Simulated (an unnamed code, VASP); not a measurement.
## Zr: VASP beside the unnamed code

INCAR

```
SYSTEM = Zr
PREC     = Accurate       ! precision mode
ENCUT    = 520            ! plane-wave cutoff, eV
EDIFF    = 1E-8           ! SCF threshold, eV
ISMEAR   = -1             ! smearing method
SIGMA    = 0.03           ! smearing width, eV
LREAL    = .False.        ! projectors in reciprocal space
LASPH    = .True.         ! aspherical terms in the spheres
NELM     = 80             ! most SCF steps
ALGO     = Normal         ! electronic algorithm
ISIF     = 2              ! what is computed and relaxed
LWAVE    = .False.        ! write WAVECAR
LCHARG   = .False.        ! write CHGCAR
GGA      = CA             ! functional
LEFG     = .True.       
NBANDS   = 12             ! bands
```

File KPOINTS:

```
Automatic mesh
0
Gamma
  16 16 16
  0 0 0
```

File POSCAR:

```
Zr
1.0
   -1.7919000000      1.7919000000      1.8100000000
    1.7919000000     -1.7919000000      1.8100000000
    1.7919000000      1.7919000000     -1.8100000000
Zr
1
Direct
    0.0000000000      0.0000000000      0.0000000000
```

Input for the unnamed code:

```yaml
crystal:
  lattice:
    - [-1.7919, 1.7919, 1.81]
    - [1.7919, -1.7919, 1.81]
    - [1.7919, 1.7919, -1.81]
  atoms:
    - { symbol: Zr, position: [0.0, 0.0, 0.0] }
kpoints:
  mp_grid: { grid: [16, 16, 16] }
scf:
  occupations: { method: fermi_dirac, width: 0.03 }
hamiltonian:
  xc: lda
  pseudopotentials: { kind: paw }
output:
  forces: true
  stress: true
  eigenvalues: true
  efg: { contact_densities: true }
```

Change from the starting cell: equal xx and yy strain of -1 %, PAW files.

Alike in both runs: task electric field gradients; functional LDA; k mesh 16 × 16 × 16; occupations fermi-dirac, width 0.03 eV; no spin polarisation.

|  | VASP | unnamed code |
| --- | --- | --- |
| version | VASP 6.6.1 | unnamed code |
| potentials or method | VASP PAW LDA potentials, release 64 (Zr_sv) | PAW with the unnamed code's default frozen-core files, scalar-relativistic |
| plane-wave cutoff (eV) | 520 | 420 |
| valence electrons in the cell | 12 | 12 |

```tsv
	VASP	unnamed code	unnamed code less VASP
pressure (GPa)	-8.1	-8.2	-0.07
traceless stress, the component that is largest in VASP (GPa)	0.15	0.15	+0.001
size of Vzz on the site where it differs most (V/Å²)	0.7	0.7	+0.03
```

LDA's correlation is that of Perdew and Zunger in VASP and of Perdew and Wang (1992) in the unnamed code.

Time and hardware:

- unnamed code: 5.1 s of wall time on 1 thread of an Arm Neoverse V2, started by `dft run input.yaml --threads 1 --pin off --max-ram 3072MiB --backend cpu --events-out ev --progress --plain --runs-dir out`.

Each run was timed once on a shared host, so it is rough. A run may also have computed things that aren't shown. The unnamed code was a development build.
